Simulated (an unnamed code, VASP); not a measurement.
# One calculation of NiMoIrPdW, two programs

The input INCAR:

```
SYSTEM = NiMoIrPdW
ALGO = Fast ; EDIFF = 1E-7
ENCUT = 520 ; GGA = RE
ISIF = 2 ; ISMEAR = -1
ISPIN = 2 ; KPAR = 4
LASPH = .TRUE. ; LCHARG = .FALSE.
LMAXMIX = 4 ; LORBIT = 11
LREAL = .FALSE. ; LWAVE = .FALSE.
MAGMOM = 1 1 1 1 0 0 0.6 0.6 0 0 ; NBANDS = 72
NELM = 150 ; PREC = Accurate
SIGMA = 0.05
```

Contents of KPOINTS:

```
k-points
0
G
  8 8 2
  0 0 0
```

File POSCAR:

```
NiMoIrPdW
1.0
    2.7704600000      0.0000000000      0.0000000000
   -1.3852300000      2.3992800000      0.0000000000
    0.0000000000      0.0000000000     21.8812200000
Ni Mo Pd Ir W
2 2 2 2 2
Direct
    0.3333300000      0.6666700000      0.0443300000
    0.6666700000      0.3333300000      0.9556200000
    0.6666700000      0.3333300000      0.3427000000
    0.6666700000      0.3333300000      0.7632000000
    0.3333300000      0.6666700000      0.4476800000
    0.3333300000      0.6666700000      0.6572300000
    0.3333300000      0.6666700000      0.2398800000
    0.3333300000      0.6666700000      0.8605000000
    0.6666700000      0.3333300000      0.1364600000
    0.6666700000      0.3333300000      0.5524000000
```

File input.yaml:

```yaml
crystal:
  lattice:
    - [2.77046, 0.0, 0.0]
    - [-1.38523, 2.39928, 0.0]
    - [0.0, 0.0, 21.88122]
  atoms:
    - { symbol: Ni, position: [0.33333, 0.66667, 0.04433], spin: 1.0 }
    - { symbol: Ni, position: [0.66667, 0.33333, 0.95562], spin: 1.0 }
    - { symbol: Mo, position: [0.66667, 0.33333, 0.3427], spin: 1.0 }
    - { symbol: Mo, position: [0.66667, 0.33333, 0.7632], spin: 1.0 }
    - { symbol: Pd, position: [0.33333, 0.66667, 0.44768] }
    - { symbol: Pd, position: [0.33333, 0.66667, 0.65723] }
    - { symbol: Ir, position: [0.33333, 0.66667, 0.23988], spin: 0.6 }
    - { symbol: Ir, position: [0.33333, 0.66667, 0.8605], spin: 0.6 }
    - { symbol: W, position: [0.66667, 0.33333, 0.13646] }
    - { symbol: W, position: [0.66667, 0.33333, 0.5524] }
kpoints:
  mp_grid: { grid: [8, 8, 2] }
  band_path:
    path:
      - [0.0, 0.0, 0.0]
      - [0.5, 0.0, 0.0]
      - [0.3333333333, 0.3333333333, 0.0]
      - [0.0, 0.0, 0.0]
      - [0.0, 0.0, 0.5]
      - [0.5, 0.0, 0.5]
      - [0.3333333333, 0.3333333333, 0.5]
      - [0.0, 0.0, 0.5]
    npoints: 12
scf:
  occupations: { method: fermi_dirac, width: 0.05 }
hamiltonian:
  xc: revpbe
  pseudopotentials: { kind: all_electron, lapw: { basis_error: 0.002 } }
magnetization:
  spin_polarized: true
output:
  forces: true
  stress: true
  eigenvalues: true
```

Alike in both runs: functional revPBE; k mesh 8 × 8 × 2; occupations fermi-dirac, width 0.05 eV; collinear spin.

|  | VASP | unnamed code |
| --- | --- | --- |
| version | VASP 6.6.1 | unnamed code |
| potentials or method | VASP PAW PBE potentials, release 64 (Ni, Mo_sv, Pd, Ir, W_sv), cutoff 520 eV | all-electron LAPW, scalar-relativistic |
| task | single point | band structure |

|  | VASP | unnamed code | unnamed code less VASP |
| --- | --- | --- | --- |
| gap on the k mesh at the Fermi level (eV) | none | none | - |
| pressure (GPa) | 3.3 | 2.9 | -0.35 |
| traceless stress, the component that is largest in VASP (GPa) | 0.47 | 0.53 | +0.064 |
| rms of the force components (eV/Å) | 0.051 | 0.049 | -0.0021 |
| net moment per atom (μB) | 0.00 | 0.00 | 0.000 |

VASP's potentials were made for PBE, not for revPBE. Atom by atom the forces differ by 0.007 eV/Å (rms over components). A gap of «none» marks a metal or a gap that the smearing closes. The unnamed code ran all-electron here, and VASP with PAW potentials.

Neither program's run includes spin-orbit coupling. Noted on the unnamed code's run: the k mesh is thin for a metal, which can move the energy by tens of meV per atom.

Cost of the runs:

|  | VASP | unnamed code |
| --- | --- | --- |
| wall time | not given | 6.7 min |
| run on | 4 cores (one MPI rank each) | 8 threads |
| processor | AMD EPYC 7R13 (Zen 3) | AMD EPYC 7R13 (Zen 3) |
| launch command | `mpirun -np 4 vasp_std > vasp.out` | `dft run input.yaml --threads 8 --pin off --max-ram 24576MiB --backend cpu --events-out ev --progress --plain --runs-dir out` |

Each time is that of a single run on a shared host, so it is rough. A time includes anything else that the run computed. The unnamed code was a development build.
